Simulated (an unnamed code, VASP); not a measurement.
# Y: VASP beside the unnamed code

```xyz
2
Lattice="3.7428 0.0000 0.0000 -1.8714 3.2413 0.0000 0.0000 0.0000 5.8911" Properties=species:S:1:pos:R:3 pbc="T T T"
Y     0.0000    2.1609    1.4728
Y     1.8714    1.0804    4.4183
```

Change from the starting cell: strain +0.025 along x and y, +0.025 along z, atoms carried along.

Alike in both runs: task single point; functional PBEsol; k mesh 18 × 18 × 8; occupations gaussian, width 0.15 eV; no spin polarisation.

|  | VASP | unnamed code |
| --- | --- | --- |
| version | VASP 6.6.1 | unnamed code |
| potentials or method | VASP PAW PBE potentials, release 64 (Y_sv) | scalar-relativistic, plane waves, PAW |
| plane-wave cutoff (eV) | 520 | 420 |
| valence electrons in the cell | 22 | 22 |

```tsv
	VASP	unnamed code	unnamed code less VASP
gap on the k mesh at the Fermi level (eV)	none	none	-
pressure (GPa)	-4.7	-4.6	+0.07
traceless stress, the component that is largest in VASP (GPa)	-0.42	-0.42	-0.001
```

VASP's potentials were made for PBE, not for PBEsol. A gap of «none» marks a metal or a gap that the smearing closes.

Cost of the runs:

- unnamed code: 6.5 s of wall time on 1 thread of an Arm Neoverse V2, started by `dft run input.yaml --threads 1 --pin off --max-ram 2560MiB --backend cpu --events-out ev --progress --plain --runs-dir out`.

Each run was timed once on a shared host, so it is rough. A run may also have computed things that aren't shown. The unnamed code was a development build.
